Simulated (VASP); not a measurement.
# InSb2As3 (P-3m1) in VASP: single point with PBE

Aim: the single point of InSb2As3 with PBE.

Everything below comes from runs of VASP 6.6.1. Logs are shortened: lines on timing, memory, paths and dates and some standing lists are left out, and cuts for length are marked.

## 1. The cell of the first run

It takes space group P-3m1 (No. 164, trigonal). Conventional cell: a = 5.160 Å, b = 5.160 Å, c = 6.463 Å, α = 90.00°, β = 90.00°, γ = 120.00°. Within 4.3 Å of In (site symmetry -3m) lie 8 As at 3.23 to 3.53 Å and 6 Sb at 3.51 Å. Sb (site symmetry 3m) has 8 As at 2.72 to 3.74 Å and 3 In at 3.51 Å within 3.8 Å. As (site symmetry -3m) has 2 In at 3.23 Å and 6 As at 3.27 Å and 6 Sb at 3.28 Å within 4.3 Å. Within 3.8 Å of As (site symmetry 3m) lie 5 Sb at 2.72 to 3.74 Å and 3 As at 3.27 Å and 3 In at 3.53 Å.

The cell was generated, and may not be a known phase.

## 2. Single point, PBE

The input, INCAR:

```
PREC = Accurate
ENCUT = 500
EDIFF = 1E-6
ISMEAR = 0
SIGMA = 0.2
LREAL = F
LASPH = T
NELM = 120
ALGO = Normal
ISIF = 2
LWAVE = F
LCHARG = F
GGA = PE
NBANDS = 28
GGA_COMPAT = F
```

The input, KPOINTS:

```
regular mesh
0
Gamma
  4 4 2
```

The input, POSCAR:

```
InSb2As3
1.0
    5.1595057240     -0.0000000030      0.0000000000
   -2.5797528594      4.4682630294      0.0000000000
    0.0000000000      0.0000000000      6.4631924450
In Sb As
1 2 3
Direct
    0.0000000000      0.0000000000      0.0000000000
    0.3333333333      0.6666666667      0.2867986750
    0.6666666667      0.3333333333      0.7132013250
    0.0000000000      0.0000000000      0.5000000000
    0.6666666667      0.3333333333      0.2919120752
    0.3333333333      0.6666666667      0.7080879248
```

Potentials or basis: VASP PAW PBE potentials, release 64 (In_d, Sb, As).

On the command line:

```sh
> cat potpaw_PBE.64/In_d/POTCAR potpaw_PBE.64/Sb/POTCAR potpaw_PBE.64/As/POTCAR > POTCAR
> mpirun -np 1 vasp_std > vasp.out
```

OUTCAR:

```text
PREC = Accurate
   ENCUT = 500
   EDIFF = 1E-6
   ISMEAR = 0
   LREAL = F
   LASPH = T
   NELM = 120
   ISIF = 2
   GGA = PE

 ion  position               nearest neighbor table
   1  0.000  0.000  0.000-   4 3.23   4 3.23   2 3.51   3 3.51   2 3.51   3 3.51   3 3.51   2 3.51

   2  0.333  0.667  0.287-   6 2.72   5 2.98   5 2.98   5 2.98   4 3.28   4 3.28   4 3.28   1 3.51
                             1 3.51   1 3.51
   3  0.667  0.333  0.713-   5 2.72   6 2.98   6 2.98   6 2.98   4 3.28   4 3.28   4 3.28   1 3.51
                             1 3.51   1 3.51
   4  0.000  0.000  0.500-   1 3.23   1 3.23   3 3.28   2 3.28   2 3.28   3 3.28   3 3.28   2 3.28

   5  0.667  0.333  0.292-   3 2.72   2 2.98   2 2.98   2 2.98
   6  0.333  0.667  0.708-   2 2.72   3 2.98   3 2.98   3 2.98

  LATTYP: Found a hexagonal cell.
 ALAT       =     5.1595057240
 C/A-ratio  =     1.2526766692

  Lattice vectors:

 A1 = (   5.1595057240,  -0.0000000030,   0.0000000000)
 A2 = (  -2.5797528594,   4.4682630294,   0.0000000000)
 A3 = (   0.0000000000,   0.0000000000,   6.4631924450)

Analysis of symmetry for initial positions (statically):
=====================================================================
 Subroutine PRICEL returns:
 Original cell was already a primitive cell.

 Routine SETGRP: Setting up the symmetry group for a
 hexagonal supercell.

 Subroutine GETGRP returns: Found 12 space group operations
 (whereof 12 operations were pure point group operations)
 out of a pool of 24 trial point group operations.

The static configuration has the point symmetry D_3d.

Analysis of symmetry for dynamics (positions and initial velocities):
=====================================================================
 Subroutine PRICEL returns:
 Original cell was already a primitive cell.

 Routine SETGRP: Setting up the symmetry group for a
 hexagonal supercell.

 Subroutine GETGRP returns: Found 12 space group operations
 (whereof 12 operations were pure point group operations)
 out of a pool of 24 trial point group operations.

The dynamic configuration has the point symmetry D_3d.

 Subroutine INISYM returns: Found 12 space group operations
 (whereof 12 operations are pure point group operations),
 and found     1 'primitive' translations

[... 77 lines left out ...]
   ISTART =      0    job   : 0-new  1-cont  2-samecut
   ICHARG =      2    charge: 1-file 2-atom 10-const
   ISPIN  =      1    spin polarized calculation?
   LNONCOLLINEAR =      F non collinear calculations
   LSORBIT =      F    spin-orbit coupling
   LASPH  =      T    aspherical Exc in radial PAW
   ENCUT  =  500.0 eV  36.75 Ry    6.06 a.u.   9.41  9.41 11.78*2*pi/ulx,y,z
   NELM   =    120;   NELMIN=  2; NELMDL= -5     # of ELM steps
   EDIFF  = 0.1E-05   stopping-criterion for ELM
   LREAL  =      F    real-space projection
[... 7 lines left out ...]
   TEBEG  =    0.0;   TEEND  =   0.0 temperature during run
   PSTRESS=    0.0 pullay stress
   NELECT =      38.0000    total number of electrons
   NUPDOWN=      -1.0000    fix difference up-down
   EMIN   =  10.00;   EMAX   =-10.00  energy-range for DOS
   EFERMI =   0.00;   METHOD = LEGACY
   ISMEAR =     0;   SIGMA  =   0.20  broadening in eV -4-tet -1-fermi 0-gaus
   EFERMI_NEDOS =   21; number of points for ismear=-14 and -15
   IALGO  =     38    algorithm
   IMIX   =      4    mixing-type and parameters
     AMIX     =   0.40;   BMIX     =  1.00
     AMIX_MAG =   1.60;   BMIX_MAG =  1.00
  volume/ion in A,a.u.               =      24.83       167.59
  Fermi-wavevector in a.u.,A,eV,Ry     =   1.038177  1.961870 14.664515  1.077811
  Thomas-Fermi vector in A             =   2.172649
   LORBIT       =      0    0 simple, 1 ext, 2 COOP (PROOUT), +10 PAW based schemes
   GGA     = PE    functional components
   LHFCALC =     F    Hartree Fock is set to
   AEXX    =    0.0000 exact exchange contribution
   IVDW    =     0    specifies the selected vdW correction
   LEPSILON=     F    determine dielectric tensor
   LRPA    =     F    only Hartree local field effects (RPA)
 non-spin polarized calculation
 Gauss-broadening in eV      SIGMA  =   0.20
  energy-cutoff  :      500.00
  volume of cell :      149.00
 maximum number of plane-waves:      3804
 NGX is ok and might be reduce to    40

 number of electron      38.0000010 magnetization

 Free energy of the ion-electron system (eV)
  ---------------------------------------------------
  ext. energy  EPLUGINS =         0.00000000
  ---------------------------------------------------
  free energy    TOTEN  =       -23.41838780 eV

  energy without entropy =      -23.32511928  energy(sigma->0) =      -23.37175354

 E-fermi :   6.2222     XC(G=0): -10.0176

 val. band max:        6.1905144396   @ k =   0.2500   0.0000   0.0000
 cond. band min:       6.3133321425   @ k =   0.2500   0.0000   0.5000
 fundamental gap:      0.1228177028
 Fermi energy:         6.2222185244

 k-point     1 :       0.0000    0.0000    0.0000
  band No.  band energies     occupation
      1      -8.1471      2.00000
      2      -8.1471      2.00000
      3      -8.1242      2.00000
      4      -8.1147      2.00000
      5      -8.1147      2.00000
      6      -6.9820      2.00000
[... 237 lines left out ...]
     27      10.2431      0.00000
     28      11.6705      0.00000

------------------------ aborting loop because EDIFF is reached ----------------------------------------

  FORCE on cell =-STRESS in cart. coord.  units (eV):
  Direction    XX          YY          ZZ          XY          YZ          ZX
  --------------------------------------------------------------------------------------
  -------------------------------------------------------------------------------------
  Total       -0.0501519     -0.0501519      0.2327011     -0.0000000      0.0000000      0.0000000
  in kB       -0.5392672     -0.5392672      2.5021603     -0.0000000      0.0000000      0.0000000
  external PRESSURE =       0.4745420 kB  Pullay stress =       0.0000000 kB

 VOLUME and BASIS-vectors are now :
 -----------------------------------------------------------------------------
  energy-cutoff  :      500.00
  volume of cell :      149.00
      direct lattice vectors                 reciprocal lattice vectors
     5.159505724 -0.000000003  0.000000000     0.193817015  0.111900306  0.000000000
    -2.579752859  4.468263029  0.000000000     0.000000000  0.223800612  0.000000000
     0.000000000  0.000000000  6.463192445     0.000000000  0.000000000  0.154722300

 POSITION                                       TOTAL-FORCE (eV/Angst)
 -----------------------------------------------------------------------------------
      0.00000      0.00000      0.00000        -0.000000     -0.000000      0.000000
      0.00000      2.97884      1.85364        -0.000000     -0.000000     -0.070921
      2.57975      1.48942      4.60956         0.000000     -0.000000      0.070921
      0.00000      0.00000      3.23160        -0.000000     -0.000000      0.000000
      2.57975      1.48942      1.88668        -0.000000     -0.000000     -0.078800
      0.00000      2.97884      4.57651         0.000000      0.000000      0.078800
 -----------------------------------------------------------------------------------
    total drift:                                0.000000     -0.000000     -0.000000

  FREE ENERGIE OF THE ION-ELECTRON SYSTEM (eV)
  ---------------------------------------------------
  free  energy   TOTEN  =       -23.4183878000 eV

  energy  without entropy=      -23.3251192826  energy(sigma->0) =      -23.37175354
```

OSZICAR:

```text
N       E                     dE             d eps       ncg     rms          rms(c)
DAV:   1     0.262977909381E+03    0.26298E+03   -0.14533E+04   448   0.121E+03
DAV:   2     0.257995605182E+01   -0.26040E+03   -0.25117E+03   520   0.292E+02
DAV:   3    -0.225299928163E+02   -0.25110E+02   -0.24453E+02   540   0.921E+01
DAV:   4    -0.235886061504E+02   -0.10586E+01   -0.10477E+01   552   0.195E+01
DAV:   5    -0.236270871382E+02   -0.38481E-01   -0.38456E-01   616   0.402E+00    0.454E+00
DAV:   6    -0.234365382974E+02    0.19055E+00   -0.36174E-01   592   0.433E+00    0.272E+00
DAV:   7    -0.234212198117E+02    0.15318E-01   -0.11010E-01   528   0.168E+00    0.802E-01
DAV:   8    -0.234185189550E+02    0.27009E-02   -0.11088E-02   528   0.653E-01    0.183E-01
DAV:   9    -0.234183724121E+02    0.14654E-03   -0.17046E-03   480   0.216E-01    0.737E-02
DAV:  10    -0.234183898711E+02   -0.17459E-04   -0.20451E-04   576   0.797E-02    0.471E-02
DAV:  11    -0.234183879982E+02    0.18730E-05   -0.41196E-05   520   0.391E-02    0.830E-03
DAV:  12    -0.234183878000E+02    0.19815E-06   -0.89680E-06   524   0.234E-02
   1 F= -.23418388E+02 E0= -.23371754E+02  d E =-.932685E-01
```

It took 24 s on 1 thread of Intel Xeon 8481C, shared host; peak memory 0.27 GiB.

What came out:

| Item | Value |
| --- | --- |
| Free energy | -23.4184 eV |
| Pressure | 0.0 GPa |
| Largest force | 0.079 eV/Å |
| Band gap on the k mesh | zero (bands 19 and 20 overlap by 1.25 eV) |

Forces on the atoms (eV/Å):
```
In   0.000  0.000  0.000
Sb   0.000  0.000 -0.071
Sb   0.000  0.000  0.071
As   0.000  0.000  0.000
As   0.000  0.000 -0.079
As   0.000  0.000  0.079
```

Stress tensor (GPa, compression positive):
```
-0.05  0.00  0.00
 0.00 -0.05  0.00
 0.00  0.00  0.25
```

Caveat: the k points lie up to 0.49 Å⁻¹ apart, too coarse for converged energies and pressures of a metal; spin-orbit coupling is left out, which moves the levels of the heavy elements.

The gap in the log of VASP goes by the Fermi energy; the results here count the filled bands.